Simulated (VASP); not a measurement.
# Ta (Im-3m) in VASP: further runs

Ta is run at these levels: PBE; tasks: single point, relaxation of cell and atoms.

Program: VASP 6.6.1. These are calculated values, not measurements. Logs are shortened: lines on timing, memory, paths and dates and some standing lists are left out, and cuts for length are marked.

## (1) The cell of the first run

It takes space group Im-3m (No. 229, cubic). Conventional cell: a = 3.319 Å, b = 3.319 Å, c = 3.319 Å, α = 90.00°, β = 90.00°, γ = 90.00°. Within 3.8 Å of Ta (site symmetry m-3m) lie 14 Ta at 2.87 to 3.32 Å.

## (2) Single point, PBE

INCAR reads:

```
PREC     = Accurate       # precision mode
ENCUT    = 520            # plane-wave cutoff, eV
EDIFF    = 1E-7           # SCF threshold, eV
ISMEAR   = 0              # smearing method
SIGMA    = 0.1            # smearing width, eV
LREAL    = False          # projectors in reciprocal space
LASPH    = True           # aspherical terms in the spheres
NELM     = 60             # most SCF steps
ALGO     = Fast           # electronic algorithm
ISIF     = 2              # what is computed and relaxed
LWAVE    = False          # write WAVECAR
LCHARG   = False          # write CHGCAR
GGA      = PE             # functional
NBANDS   = 12             # bands
```

KPOINTS reads:

```
Automatic mesh
0
Gamma
  18 18 18
```

POSCAR reads:

```
Ta
1.0
   -1.6595826973      1.6595826973      1.6595826973
    1.6595826973     -1.6595826973      1.6595826973
    1.6595826973      1.6595826973     -1.6595826973
Ta
1
Direct
    0.0000000000      0.0000000000      0.0000000000
```

Potentials or basis: VASP PAW PBE potentials, release 64 (Ta_pv).

The run is started by

```sh
$ cat potpaw_PBE.64/Ta_pv/POTCAR > POTCAR
$ mpirun -np 1 vasp_std > vasp.out
```

OUTCAR:

```text
PREC = Accurate
   ENCUT = 520
   EDIFF = 1E-7
   ISMEAR = 0
   LREAL = False
   LASPH = True
   NELM = 60
   ISIF = 2
   GGA = PE

 ion  position               nearest neighbor table
   1  0.000  0.000  0.000-

  LATTYP: Found a body centered cubic cell.
 ALAT       =     3.3191653946

  Lattice vectors:

 A1 = (  -1.6595826973,   1.6595826973,   1.6595826973)
 A2 = (   1.6595826973,  -1.6595826973,   1.6595826973)
 A3 = (   1.6595826973,   1.6595826973,  -1.6595826973)

Analysis of symmetry for initial positions (statically):
=====================================================================
 Subroutine PRICEL returns:
 Original cell was already a primitive cell.

 Routine SETGRP: Setting up the symmetry group for a
 body centered cubic supercell.

 Subroutine GETGRP returns: Found 48 space group operations
 (whereof 48 operations were pure point group operations)
 out of a pool of 48 trial point group operations.

The static configuration has the point symmetry O_h .

Analysis of symmetry for dynamics (positions and initial velocities):
=====================================================================
 Subroutine PRICEL returns:
 Original cell was already a primitive cell.

 Routine SETGRP: Setting up the symmetry group for a
 body centered cubic supercell.

 Subroutine GETGRP returns: Found 48 space group operations
 (whereof 48 operations were pure point group operations)
 out of a pool of 48 trial point group operations.

The dynamic configuration has the point symmetry O_h .

 Subroutine INISYM returns: Found 48 space group operations
 (whereof 48 operations are pure point group operations),
 and found     1 'primitive' translations

----------------------------------------------------------------------------------------

                                     Primitive cell

  volume of cell :      18.2834

  direct lattice vectors                    reciprocal lattice vectors
    -1.659582697  1.659582697  1.659582697     0.000000000  0.301280557  0.301280557
     1.659582697 -1.659582697  1.659582697     0.301280557  0.000000000  0.301280557
     1.659582697  1.659582697 -1.659582697     0.301280557  0.301280557  0.000000000

  length of vectors
     2.874481551  2.874481551  2.874481551     0.426075050  0.426075050  0.426075050

  position of ions in fractional coordinates (direct lattice)
     0.000000000  0.000000000  0.000000000

  ion indices of the primitive-cell ions
   primitive index   ion index
                 1           1

----------------------------------------------------------------------------------------

 KPOINTS: Automatic mesh

Automatic generation of k-mesh.
 Grid dimensions read from file:
 generate k-points for:   18   18   18

 Generating k-lattice:

  Cartesian coordinates                     Fractional coordinates (reciprocal lattice)
     0.000000000  0.016737809  0.016737809     0.055555556  0.000000000  0.000000000
     0.016737809  0.000000000  0.016737809     0.000000000  0.055555556  0.000000000
     0.016737809  0.016737809  0.000000000     0.000000000  0.000000000  0.055555556

  Length of vectors
     0.023670836  0.023670836  0.023670836

  Shift w.r.t. Gamma in fractional coordinates (k-lattice)
     0.000000000  0.000000000  0.000000000

 Subroutine IBZKPT returns following result:
 ===========================================

 Found    195 irreducible k-points:

 Following reciprocal coordinates:
            Coordinates               Weight
  0.000000  0.000000  0.000000      1.000000
  0.055556  0.000000  0.000000     12.000000
  0.111111  0.000000  0.000000     12.000000
  0.166667  0.000000  0.000000     12.000000
  0.222222  0.000000  0.000000     12.000000
  0.277778  0.000000  0.000000     12.000000
[... 16 lines left out ...]
  0.333333  0.111111  0.000000     48.000000
  0.388889  0.111111  0.000000     48.000000
 [... further k-points ...]
   k-points           NKPTS =    195   k-points in BZ     NKDIM =    195   number of bands    NBANDS=     12
   number of dos      NEDOS =    301   number of ions     NIONS =      1
   total plane-waves  NPLWV =  13824
   dimension x,y,z NGX =    24 NGY =   24 NGZ =   24
   dimension x,y,z NGXF=    48 NGYF=   48 NGZF=   48
   ions per type =               1
   NGX,Y,Z   is equivalent  to a cutoff of  13.88, 13.88, 13.88 a.u.
   NGXF,Y,Z  is equivalent  to a cutoff of  27.76, 27.76, 27.76 a.u.
 SYSTEM =  unknown system
   PREC   = accura    normal or accurate (medium, high low for compatibility)
   ISTART =      0    job   : 0-new  1-cont  2-samecut
   ICHARG =      2    charge: 1-file 2-atom 10-const
   ISPIN  =      1    spin polarized calculation?
   LNONCOLLINEAR =      F non collinear calculations
   LSORBIT =      F    spin-orbit coupling
   LASPH  =      T    aspherical Exc in radial PAW
   ENCUT  =  520.0 eV  38.22 Ry    6.18 a.u.   5.34  5.34  5.34*2*pi/ulx,y,z
   NELM   =     60;   NELMIN=  2; NELMDL= -5     # of ELM steps
   EDIFF  = 0.1E-06   stopping-criterion for ELM
   LREAL  =      F    real-space projection
   EDIFFG = 0.1E-05   stopping-criterion for IOM
   NSW    =      0    number of steps for IOM
   IBRION =     -1    ionic relax: 0-MD 1-quasi-New 2-CG
   NFREE  =      0    steps in history (QN), initial steepest desc. (CG)
   ISIF   =      2    stress and relaxation
   ISYM   =      2    0-nonsym 1-usesym 2-fastsym
   POTIM  = 0.5000    time-step for ionic-motion
   TEBEG  =    0.0;   TEEND  =   0.0 temperature during run
   PSTRESS=    0.0 pullay stress
   NELECT =      11.0000    total number of electrons
   NUPDOWN=      -1.0000    fix difference up-down
   EMIN   =  10.00;   EMAX   =-10.00  energy-range for DOS
   EFERMI =   0.00;   METHOD = LEGACY
   ISMEAR =     0;   SIGMA  =   0.10  broadening in eV -4-tet -1-fermi 0-gaus
   EFERMI_NEDOS =   21; number of points for ismear=-14 and -15
   IALGO  =     68    algorithm
   IMIX   =      4    mixing-type and parameters
     AMIX     =   0.40;   BMIX     =  1.00
     AMIX_MAG =   1.60;   BMIX_MAG =  1.00
  volume/ion in A,a.u.               =      18.28       123.38
  Fermi-wavevector in a.u.,A,eV,Ry     =   1.382039  2.611674 25.987544  1.910031
  Thomas-Fermi vector in A             =   2.506767
   LORBIT       =      0    0 simple, 1 ext, 2 COOP (PROOUT), +10 PAW based schemes
   GGA     = PE    functional components
   LHFCALC =     F    Hartree Fock is set to
   AEXX    =    0.0000 exact exchange contribution
   IVDW    =     0    specifies the selected vdW correction
   LEPSILON=     F    determine dielectric tensor
   LRPA    =     F    only Hartree local field effects (RPA)
 non-spin polarized calculation
 RMM-DIIS sequential band-by-band and
 Gauss-broadening in eV      SIGMA  =   0.10
  energy-cutoff  :      520.00
  volume of cell :       18.28
 maximum number of plane-waves:       531
 NGX is ok and might be reduce to    24
   NGX = 11   NGY = 11   NGZ = 11

 number of electron      11.0000001 magnetization

 Free energy of the ion-electron system (eV)
  ---------------------------------------------------
  ext. energy  EPLUGINS =         0.00000000
  ---------------------------------------------------
  free energy    TOTEN  =       -11.81632360 eV

  energy without entropy =      -11.81023616  energy(sigma->0) =      -11.81327988

 E-fermi :   5.3756     XC(G=0): -12.5415

 val. band max:        5.3550215620   @ k =   0.1111   0.1111   0.0000
 cond. band min:       5.3775188962   @ k =   0.3333   0.1667   0.0556
 fundamental gap:      0.0224973342
 Fermi energy:         5.3755769415

 k-point     1 :       0.0000    0.0000    0.0000
  band No.  band energies     occupation
      1     -27.7644      2.00000
      2     -27.7644      2.00000
      3     -27.7644      2.00000
      4      -2.4930      2.00000
      5       6.1005      0.00000
      6       6.1005      0.00000
      7       6.1005      0.00000
      8       9.3206      0.00000
      9       9.3206      0.00000
     10      20.3055      0.00000
     11      20.3055      0.00000
     12      20.3055      0.00000

 k-point     2 :       0.0556    0.0000    0.0000
  band No.  band energies     occupation
      1     -27.8010      2.00000
      2     -27.7757      2.00000
      3     -27.7645      2.00000
      4      -2.3571      2.00000
      5       6.0119      0.00000
      6       6.0757      0.00000
      7       6.2332      0.00000
      8       9.1753      0.00000
      9       9.3209      0.00000
     10      20.4283      0.00000
     11      20.5442      0.00000
     12      20.6628      0.00000

 k-point     3 :       0.1111    0.0000    0.0000
  band No.  band energies     occupation
      1     -27.9052      2.00000
      2     -27.8080      2.00000
      3     -27.7651      2.00000
      4      -1.9630      2.00000
      5       5.7677      0.00000
      6       5.9703      0.00000
      7       6.6271      0.00000
      8       8.8697      0.00000
      9       9.3289      0.00000
     10      20.7356      0.00000
     11      21.2367      0.00000
     12      21.5654      0.00000
[... 286 lines left out ...]
 k-point    23 :       0.3333    0.1111    0.0000
  band No.  band energies     occupation
      1     -28.7359      2.00000
      2     -28.1186      2.00000
      3     -27.8186      2.00000
      4       1.3588      2.00000
      5       4.1154      2.00000
      6       5.4153      0.57410
      7       9.0017      0.00000
      8      10.1522      0.00000
      9      12.1376      0.00000
     10      17.6256      0.00000
     11      18.9808      0.00000
     12      20.0232      0.00000

 k-point    24 :       0.3889    0.1111    0.0000
  band No.  band energies     occupation
      1     -28.8121      2.00000
      2     -28.1564      2.00000
      3     -27.8199      2.00000
      4       1.4381      2.00000
      5       3.9837      2.00000
      6       5.9814      0.00000
      7       9.0665      0.00000
      8      10.3332      0.00000
      9      13.1186      0.00000
     10      16.6450      0.00000
     11      18.2602      0.00000
     12      21.9448      0.00000

 [... further k-points ...]

------------------------ aborting loop because EDIFF is reached ----------------------------------------

  FORCE on cell =-STRESS in cart. coord.  units (eV):
  Direction    XX          YY          ZZ          XY          YZ          ZX
  --------------------------------------------------------------------------------------
  -------------------------------------------------------------------------------------
  Total        0.0021968      0.0021968      0.0021968     -0.0000000     -0.0000000      0.0000000
  in kB        0.1925023      0.1925023      0.1925023     -0.0000000     -0.0000000      0.0000000
  external PRESSURE =       0.1925023 kB  Pullay stress =       0.0000000 kB

 VOLUME and BASIS-vectors are now :
 -----------------------------------------------------------------------------
  energy-cutoff  :      520.00
  volume of cell :       18.28
      direct lattice vectors                 reciprocal lattice vectors
    -1.659582697  1.659582697  1.659582697     0.000000000  0.301280557  0.301280557
     1.659582697 -1.659582697  1.659582697     0.301280557  0.000000000  0.301280557
     1.659582697  1.659582697 -1.659582697     0.301280557  0.301280557  0.000000000

 POSITION                                       TOTAL-FORCE (eV/Angst)
 -----------------------------------------------------------------------------------
      0.00000      0.00000      0.00000        -0.000000      0.000000      0.000000
 -----------------------------------------------------------------------------------
    total drift:                                0.000000      0.000000     -0.000000

  FREE ENERGIE OF THE ION-ELECTRON SYSTEM (eV)
  ---------------------------------------------------
  free  energy   TOTEN  =       -11.8163236032 eV

  energy  without entropy=      -11.8102361557  energy(sigma->0) =      -11.81327988
```

Wall time 59 s (1 thread of Intel Xeon 8259CL, shared host); peak memory 0.17 GiB.

What came out:

| Property | Result |
| --- | --- |
| Free energy | -11.8163 eV |
| Pressure | 0.0 GPa |
| Band gap on the k mesh | zero (an odd number of electrons rules out a gap without spin polarisation) |

Levels at points of the mesh, in eV from the Fermi level:
```tsv
k point	band 2	band 3	band 4	band 5	band 6	band 7	band 8	band 9
(0.00, 0.00, 0.00)	-33.14	-33.14	-7.87	0.72	0.72	0.72	3.95	3.95
(0.50, 0.00, 0.00)	-33.50	-33.15	-4.32	-1.51	1.51	3.82	4.83	7.64
(0.50, 0.50, 0.50)	-33.92	-33.92	-3.72	-3.72	6.71	6.71	6.71	8.51
```

Caveat: spin-orbit coupling is left out, which moves the levels of the heavy elements.

## (3) Relaxation of cell and atoms, PBE

This run uses another cell than the first one, of 18.10 Å³/atom.

INCAR reads:

```
SYSTEM = Ta
PREC = Accurate ; ENCUT = 600
EDIFF = 1E-7 ; ISMEAR = 0
SIGMA = 0.1 ; LREAL = .FALSE.
LASPH = .TRUE. ; NELM = 80
ALGO = Normal ; ISIF = 3
LWAVE = .FALSE. ; LCHARG = .FALSE.
GGA = PE ; IBRION = 2
NSW = 80 ; EDIFFG = -0.01
```

KPOINTS reads:

```
Automatic mesh
0
G
  18 18 18
  0 0 0
```

POSCAR reads:

```
Ta
1.0
   -1.6541459407      1.6541459407      1.6541459407
    1.6541459407     -1.6541459407      1.6541459407
    1.6541459407      1.6541459407     -1.6541459407
Ta
1
Direct
    0.0000000000      0.0000000000      0.0000000000
```

Potentials or basis: VASP PAW PBE potentials, release 64 (Ta_pv).

The run is started by

```sh
$ cat potpaw_PBE.64/Ta_pv/POTCAR > POTCAR
$ mpirun -np 1 vasp_std > vasp.out
```

It took 77 s on 1 thread of Intel Xeon 8259CL, shared host; peak memory 0.18 GiB.

It converged, with:

```
Free energy                           : -11.8166 eV
Relaxed volume                        : 18.29 Å³/atom
Relaxed cell                          : a = 2.875 Å, b = 2.875 Å, c = 2.875 Å, α = 109.47°, β = 109.47°, γ = 109.47°
Space group after relaxing (to 0.1 Å) : Im-3m (No. 229)
Energy gained by relaxing             : 1.1 meV/atom
Ionic steps                           : 3
Pressure after relaxing               : 0.0 GPa
Band gap on the k mesh                : zero (an odd number of electrons rules out a gap without spin polarisation)
```

The path:
| step | energy change (eV) | largest force (eV/Å) | pressure (GPa) | volume (Å³) |
| --- | --- | --- | --- | --- |
| 1 | 0.0000 | 0.0000 | 2.02 | 18.10 |
| 2 | 0.0045 | 0.0000 | -4.25 | 18.71 |
| 3 | -0.0011 | 0.0000 | -0.01 | 18.29 |

Final structure:
```
CELL_PARAMETERS angstrom
-1.65977 1.65977 1.65977
1.65977 -1.65977 1.65977
1.65977 1.65977 -1.65977
ATOMIC_POSITIONS crystal
Ta 0.00000 0.00000 0.00000
```

Levels at points of the mesh, in eV from the Fermi level:
```tsv
k point	band 3	band 4	band 5	band 6	band 7	band 8
(0.00, 0.00, 0.00)	-33.14	-7.87	0.73	0.73	0.73	3.94
(0.50, 0.00, 0.00)	-33.15	-4.32	-1.51	1.51	3.82	4.82
(0.50, 0.50, 0.50)	-33.92	-3.72	-3.72	6.70	6.70	6.70
```

Caveat: spin-orbit coupling is left out, which moves the levels of the heavy elements.
